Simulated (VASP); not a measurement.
Set up this calculation in VASP 6.6.1, as the native input.

- Task: single point
- Functional: LDA
- Potentials or basis: VASP PAW LDA potentials, release 64 (Ce)
- Cutoff: 500 eV
- k mesh: 17 × 17 × 17
- Occupations: fermi-dirac, width 0.1 eV
- Spin: no spin polarisation
- Dipole correction: no
- Further INCAR settings: ALGO = Normal; EDIFF = 1e-06; NBANDS = 12

The structure of Ce lies in POSCAR:

```
Ce
1.0
    0.0000000000      2.2649297842      2.2649297842
    2.2649297842      0.0000000000      2.2649297842
    2.2649297842      2.2649297842      0.0000000000
Ce
1
Direct
    0.0000000000      0.0000000000      0.0000000000
```

One way to write it, as run:

INCAR

```
  ALGO = Normal
  EDIFF = 1E-6
  ENCUT = 500
  GGA_COMPAT = F
  ISIF = 2
  ISMEAR = -1
  LASPH = T
  LCHARG = F
  LMAXMIX = 6
  LREAL = F
  LWAVE = F
  NBANDS = 12
  NELM = 200
  PREC = Accurate
  SIGMA = 0.1
```

KPOINTS

```
k-points
0
Gamma
  17 17 17
```

Potentials or basis: VASP PAW LDA potentials, release 64 (Ce).

The run is started by

```bash
$ cat potpaw_LDA.64/Ce/POTCAR > POTCAR
$ mpirun -np 1 vasp_std > vasp.out
```

It gave:

The pressure is -0.7 GPa and the band gap on the k mesh is zero (bands 6 and 7 overlap by 0.36 eV).

Caveat: spin-orbit coupling is left out, which moves the levels of the heavy elements; semilocal functionals describe open f shells poorly, which spoils levels, moments and volumes.

Run time: 2 min on 1 thread of Intel Xeon 8259CL, with other jobs on the host, peak memory 0.15 GiB.
